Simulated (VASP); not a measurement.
A run of VASP 6.6.1 is set up as follows.

File INCAR:

```
SYSTEM = NdS5
PREC     = Accurate       ! precision mode
ENCUT    = 520            ! plane-wave cutoff, eV
EDIFF    = 1E-6           ! SCF threshold, eV
ISMEAR   = 0              ! smearing method
SIGMA    = 0.1            ! smearing width, eV
LREAL    = .False.        ! projectors in reciprocal space
LASPH    = .True.         ! aspherical terms in the spheres
NELM     = 100            ! most SCF steps
ALGO     = Normal         ! electronic algorithm
ISIF     = 2              ! what is computed and relaxed
LWAVE    = .False.        ! write WAVECAR
LCHARG   = .False.        ! write CHGCAR
GGA      = PE             ! functional
NBANDS   = 31             ! bands
```

KPOINTS

```
regular mesh
0
Gamma
  4 4 4
  0 0 0
```

POSCAR

```
NdS5
1.0
    5.4977344200      0.0000000000      0.0000000000
    0.0000000000      5.4977344200      0.0000000000
    0.0000000000      0.0000000000      5.4977344200
Nd S
1 5
Direct
    0.5000000000      0.5000000000      0.5000000000
    0.2610159800      0.2610159800      0.2610159800
    0.7389840200      0.7389840200      0.2610159800
    0.7389840200      0.2610159800      0.7389840200
    0.2610159800      0.7389840200      0.7389840200
    0.0000000000      0.0000000000      0.0000000000
```

Potentials or basis: VASP PAW PBE potentials, release 64 (Nd, S).

Command:

```console
$ cat potpaw_PBE.64/Nd/POTCAR potpaw_PBE.64/S/POTCAR > POTCAR
$ mpirun -np 1 vasp_std > vasp.out
```

Question: What does it give for the pressure?

Answer: 5.1 GPa.

Question: Predict the largest force.

Answer: 3.110 eV/Å.

Question: Predict the band gap on the k mesh.

Answer: Zero (band 22 reaches 2.37 eV, above the bottom of band 23 at 2.04 eV).

Forces in eV/Å, atoms in the order of the input:
```
Nd   0.000  0.000  0.000
S   -1.796 -1.796 -1.796
S    1.796  1.796 -1.796
S    1.796 -1.796  1.796
S   -1.796  1.796  1.796
S    0.000  0.000  0.000
```

Caveat: spin-orbit coupling is left out, which moves the levels of the heavy elements; the run has no spin polarisation; without U or exact exchange the f levels are misplaced, which can close gaps and shift moments and volumes; forces of over 1 eV/Å act on the atoms, so gaps and moduli don't describe the material at rest. Spin polarisation is off, so any magnetic state and its effect on volume and gap are missing.

The PBE single point behind this (6 atoms in its input) took 69 s (wall time) on one MPI rank of Intel Xeon Platinum 8259CL (Skylake/Cascade Lake). The host was shared with other jobs.
